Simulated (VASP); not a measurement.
Write the native input for VASP 6.6.1 that does the following.

```yaml
Task: single point
Functional: PBE
Potentials_or_basis: VASP PAW PBE potentials, release 64 (W_sv, Se)
Cutoff: 400 eV
k_mesh: 1 × 1 × 6
Occupations: gaussian, width 0.05 eV
Spin: no spin polarisation
Dipole_correction: no
Further_INCAR_settings: ALGO = Normal; EDIFF = 1e-06; NBANDS = 93
```

The structure of WSe2 lies in POSCAR:

```
WSe2
1.0
   17.3000000000      0.0000000000      0.0000000000
    0.0000000000     12.7000000000      0.0000000000
    0.0000000000      0.0000000000      5.7507400095
W Se
6 12
Direct
    0.7398982148      0.5000000000      0.3333333333
    0.5479796430      0.5000000000      0.3333333333
    0.6439389289      0.5000000000      0.8333333333
    0.3560610711      0.5000000000      0.3333333333
    0.4520203570      0.5000000000      0.8333333333
    0.2601017852      0.5000000000      0.8333333333
    0.6439389289      0.6321480993      0.1666666667
    0.7398982148      0.6321480993      0.6666666667
    0.4520203570      0.6321480993      0.1666666667
    0.5479796430      0.6321480993      0.6666666667
    0.2601017852      0.6321480993      0.1666666667
    0.3560610711      0.6321480993      0.6666666667
    0.6439389289      0.3678519007      0.1666666667
    0.7398982148      0.3678519007      0.6666666667
    0.4520203570      0.3678519007      0.1666666667
    0.5479796430      0.3678519007      0.6666666667
    0.2601017852      0.3678519007      0.1666666667
    0.3560610711      0.3678519007      0.6666666667
```

One way to write it, as run:

INCAR

```
SYSTEM = WSe2
ALGO = Normal
EDIFF = 1E-6
ENCUT = 400
GGA = PE
GGA_COMPAT = .FALSE.
ISIF = 2
ISMEAR = 0
LASPH = .TRUE.
LCHARG = .FALSE.
LREAL = .FALSE.
LWAVE = .FALSE.
NBANDS = 93
NELM = 120
PREC = Accurate
SIGMA = 0.05
```

KPOINTS

```
k-points
0
G
  1 1 6
  0 0 0
```

Potentials or basis: VASP PAW PBE potentials, release 64 (W_sv, Se).

The run is started by

```bash
$ cat potpaw_PBE.64/W_sv/POTCAR potpaw_PBE.64/Se/POTCAR > POTCAR
$ mpirun -np 1 vasp_std > vasp.out
```

Results of the run:

| Property | Result |
| --- | --- |
| Largest force | 2.638 eV/Å |
| Band gap on the k mesh | 0.22 eV (least direct gap 0.24 eV) |

Caveat: spin-orbit coupling is left out, which moves the levels of the heavy elements.

It took 33 min on 1 thread of Intel Xeon 8259CL (shared host), peak memory 0.88 GiB.
